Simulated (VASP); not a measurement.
# NbC (Niobocarbide) (Fm-3m) in VASP: a series of runs

The runs below take NbC (Niobocarbide) through single point, with LDA, PBE.

Everything below comes from runs of VASP 6.6.1. Logs are shortened: lines on timing, memory, paths and dates and some standing lists are left out, and cuts for length are marked.

## (1) The cell of the first run

Symmetry: Fm-3m, No. 225, cubic system. Conventional cell: a = 4.469 Å, b = 4.469 Å, c = 4.469 Å, α = 90.00°, β = 90.00°, γ = 90.00°. Nb (site symmetry m-3m) has 6 C at 2.23 Å within 3.0 Å. C (site symmetry m-3m) has 6 Nb at 2.23 Å within 3.0 Å.

## (2) Single point, LDA

Input file INCAR:

```
ALGO = Normal
EDIFF = 1E-6
ENCUT = 600
GGA = CA
GGA_COMPAT = F
ISIF = 2
ISMEAR = -1
LASPH = T
LCHARG = F
LREAL = F
LWAVE = F
NBANDS = 16
NELM = 120
PREC = Accurate
SIGMA = 0.05
```

Input file KPOINTS:

```
k-points
0
Gamma
  10 10 10
```

Input file POSCAR:

```
NbC
1.0
    0.0000000000      2.2345500000      2.2345500000
    2.2345500000      0.0000000000      2.2345500000
    2.2345500000      2.2345500000      0.0000000000
Nb C
1 1
Direct
    0.0000000000      0.0000000000      0.0000000000
    0.5000000000      0.5000000000      0.5000000000
```

Potentials or basis: VASP PAW LDA potentials, release 64 (Nb_sv, C).

Run with:

```bash
$ cat potpaw_LDA.64/Nb_sv/POTCAR potpaw_LDA.64/C/POTCAR > POTCAR
$ mpirun -np 1 vasp_std > vasp.out
```

OUTCAR:

```text
EDIFF = 1E-6
   ENCUT = 600
   GGA = CA
   ISIF = 2
   ISMEAR = -1
   LASPH = T
   LREAL = F
   NELM = 120
   PREC = Accurate

 ion  position               nearest neighbor table
   1  0.000  0.000  0.000-   2 2.23   2 2.23   2 2.23   2 2.23   2 2.23   2 2.23
   2  0.500  0.500  0.500-   1 2.23   1 2.23   1 2.23   1 2.23   1 2.23   1 2.23

  LATTYP: Found a face centered cubic cell.
 ALAT       =     4.4691000000

  Lattice vectors:

 A1 = (   0.0000000000,   2.2345500000,   2.2345500000)
 A2 = (   2.2345500000,   0.0000000000,   2.2345500000)
 A3 = (   2.2345500000,   2.2345500000,   0.0000000000)

Analysis of symmetry for initial positions (statically):
=====================================================================
 Subroutine PRICEL returns:
 Original cell was already a primitive cell.

 Routine SETGRP: Setting up the symmetry group for a
 face centered cubic supercell.

 Subroutine GETGRP returns: Found 48 space group operations
 (whereof 48 operations were pure point group operations)
 out of a pool of 48 trial point group operations.

The static configuration has the point symmetry O_h .

Analysis of symmetry for dynamics (positions and initial velocities):
=====================================================================
 Subroutine PRICEL returns:
 Original cell was already a primitive cell.

 Routine SETGRP: Setting up the symmetry group for a
 face centered cubic supercell.

 Subroutine GETGRP returns: Found 48 space group operations
 (whereof 48 operations were pure point group operations)
 out of a pool of 48 trial point group operations.

The dynamic configuration has the point symmetry O_h .

 Subroutine INISYM returns: Found 48 space group operations
 (whereof 48 operations are pure point group operations),
 and found     1 'primitive' translations

----------------------------------------------------------------------------------------

                                     Primitive cell

  volume of cell :      22.3152

  direct lattice vectors                    reciprocal lattice vectors
     0.000000000  2.234550000  2.234550000    -0.223758699  0.223758699  0.223758699
     2.234550000  0.000000000  2.234550000     0.223758699 -0.223758699  0.223758699
     2.234550000  2.234550000  0.000000000     0.223758699  0.223758699 -0.223758699

[... 79 lines left out ...]
   LSORBIT =      F    spin-orbit coupling
   LASPH  =      T    aspherical Exc in radial PAW
   ENCUT  =  600.0 eV  44.10 Ry    6.64 a.u.   6.31  6.31  6.31*2*pi/ulx,y,z
   NELM   =    120;   NELMIN=  2; NELMDL= -5     # of ELM steps
   EDIFF  = 0.1E-05   stopping-criterion for ELM
   LREAL  =      F    real-space projection
   EDIFFG = 0.1E-04   stopping-criterion for IOM
   NSW    =      0    number of steps for IOM
   IBRION =     -1    ionic relax: 0-MD 1-quasi-New 2-CG
   NFREE  =      0    steps in history (QN), initial steepest desc. (CG)
   ISIF   =      2    stress and relaxation
   ISYM   =      2    0-nonsym 1-usesym 2-fastsym
   POTIM  = 0.5000    time-step for ionic-motion
   TEBEG  =    0.0;   TEEND  =   0.0 temperature during run
   PSTRESS=    0.0 pullay stress
   NELECT =      17.0000    total number of electrons
   NUPDOWN=      -1.0000    fix difference up-down
   EMIN   =  10.00;   EMAX   =-10.00  energy-range for DOS
   EFERMI =   0.00;   METHOD = LEGACY
   ISMEAR =    -1;   SIGMA  =   0.05  broadening in eV -4-tet -1-fermi 0-gaus
   EFERMI_NEDOS =   21; number of points for ismear=-14 and -15
   IALGO  =     38    algorithm
   IMIX   =      4    mixing-type and parameters
     AMIX     =   0.40;   BMIX     =  1.00
     AMIX_MAG =   1.60;   BMIX_MAG =  1.00
  volume/ion in A,a.u.               =      11.16        75.30
  Fermi-wavevector in a.u.,A,eV,Ry     =   1.495172  2.825465 30.416346  2.235538
  Thomas-Fermi vector in A             =   2.607351
   LORBIT       =      0    0 simple, 1 ext, 2 COOP (PROOUT), +10 PAW based schemes
   GGA     = CA    functional components
   LHFCALC =     F    Hartree Fock is set to
   AEXX    =    0.0000 exact exchange contribution
   IVDW    =     0    specifies the selected vdW correction
   LEPSILON=     F    determine dielectric tensor
   LRPA    =     F    only Hartree local field effects (RPA)
 non-spin polarized calculation
  energy-cutoff  :      600.00
  volume of cell :       22.32
 maximum number of plane-waves:       757
 NGX is ok and might be reduce to    28
   NGX = 13   NGY = 13   NGZ = 13

 number of electron      17.0000001 magnetization

 Free energy of the ion-electron system (eV)
  ---------------------------------------------------
  ext. energy  EPLUGINS =         0.00000000
  ---------------------------------------------------
  free energy    TOTEN  =       -22.63997874 eV

  energy without entropy =      -22.63706698  energy(sigma->0) =      -22.63852286

 E-fermi :  12.3570     XC(G=0): -13.2925

 val. band max:       12.2530369765   @ k =  -0.4000   0.4000   0.1000
 cond. band min:      12.5030496807   @ k =  -0.2000   0.2000   0.0000
 fundamental gap:      0.2500127042
 Fermi energy:        12.3569815162

 k-point     1 :       0.0000    0.0000    0.0000
  band No.  band energies     occupation
      1     -42.9987      2.00000
      2     -18.8731      2.00000
      3     -18.8731      2.00000
      4     -18.8731      2.00000
      5      -0.8588      2.00000
      6      11.0888      2.00000
[... 433 lines left out ...]
      3     -19.1224      2.00000
      4     -19.0960      2.00000
      5       0.8905      2.00000
      6       7.2527      2.00000
[... 8 lines left out ...]
     15      25.0518      0.00000
     16      27.8618      0.00000

 [... further k-points ...]

------------------------ aborting loop because EDIFF is reached ----------------------------------------

  FORCE on cell =-STRESS in cart. coord.  units (eV):
  Direction    XX          YY          ZZ          XY          YZ          ZX
  --------------------------------------------------------------------------------------
  -------------------------------------------------------------------------------------
  Total       -1.2703526     -1.2703526     -1.2703526      0.0000000      0.0000000      0.0000000
  in kB      -91.2083561    -91.2083561    -91.2083561      0.0000000      0.0000000      0.0000000
  external PRESSURE =     -91.2083561 kB  Pullay stress =       0.0000000 kB

 VOLUME and BASIS-vectors are now :
 -----------------------------------------------------------------------------
  energy-cutoff  :      600.00
  volume of cell :       22.32
      direct lattice vectors                 reciprocal lattice vectors
     0.000000000  2.234550000  2.234550000    -0.223758699  0.223758699  0.223758699
     2.234550000  0.000000000  2.234550000     0.223758699 -0.223758699  0.223758699
     2.234550000  2.234550000  0.000000000     0.223758699  0.223758699 -0.223758699

 POSITION                                       TOTAL-FORCE (eV/Angst)
 -----------------------------------------------------------------------------------
      0.00000      0.00000      0.00000         0.000000      0.000000      0.000000
      2.23455      2.23455      2.23455        -0.000000     -0.000000     -0.000000
 -----------------------------------------------------------------------------------
    total drift:                               -0.000000      0.000000      0.000000

  FREE ENERGIE OF THE ION-ELECTRON SYSTEM (eV)
  ---------------------------------------------------
  free  energy   TOTEN  =       -22.6399787447 eV

  energy  without entropy=      -22.6370669820  energy(sigma->0) =      -22.63852286
```

stdout:

```text
POSCAR found type information on POSCAR NbC
 POSCAR found :  2 types and       2 ions
 scaLAPACK will be used
 LDA part: xc-table for (Slater(with rela. corr.)+CA(PZ))
 , standard interpolation
 POSCAR, INCAR and KPOINTS ok, starting setup
 FFT: planning ... GRIDC
 FFT: planning ... GRID_SOFT
 FFT: planning ... GRID
 WAVECAR not read
 entering main loop
```

Wall time 10 s (1 thread of Intel Xeon 6975P-C (Granite Rapids), shared host); peak memory 0.15 GiB.

Results:

```
Free energy : -22.6400 eV
Pressure    : -9.1 GPa
```

## (3) Single point, PBE

Input file INCAR:

```
  ALGO = Normal
  EDIFF = 1E-6
  ENCUT = 600
  GGA = PE
  GGA_COMPAT = False
  ISIF = 2
  ISMEAR = -1
  LASPH = True
  LCHARG = False
  LREAL = False
  LWAVE = False
  NBANDS = 16
  NELM = 120
  PREC = Accurate
  SIGMA = 0.05
```

KPOINTS is that of step 2.

POSCAR is that of step 2.

Potentials or basis: VASP PAW PBE potentials, release 64 (Nb_sv, C).

Run with:

```bash
$ cat potpaw_PBE.64/Nb_sv/POTCAR potpaw_PBE.64/C/POTCAR > POTCAR
$ mpirun -np 1 vasp_std > vasp.out
```

Wall time 11 s (1 thread of Intel Xeon 6975P-C (Granite Rapids), shared host); peak memory 0.17 GiB.

It converged, with:

| Item | Value |
| --- | --- |
| Free energy | -20.5567 eV |
| Pressure | 2.5 GPa |

Levels at points of the mesh, in eV from the Fermi level:
| k point | band 6 | band 7 | band 8 | band 9 | band 10 | band 11 | band 12 | band 13 |
| --- | --- | --- | --- | --- | --- | --- | --- | --- |
| (0.00, 0.00, 0.00) | -1.25 | -1.25 | -1.25 | -0.15 | -0.15 | -0.15 | 0.42 | 0.42 |
| (0.50, 0.00, 0.00) | -7.50 | -5.05 | -5.05 | 2.20 | 2.20 | 3.63 | 5.85 | 8.99 |
| (0.50, 0.50, 0.00) | -4.11 | -3.79 | -1.24 | -1.24 | 2.05 | 3.30 | 3.30 | 6.54 |
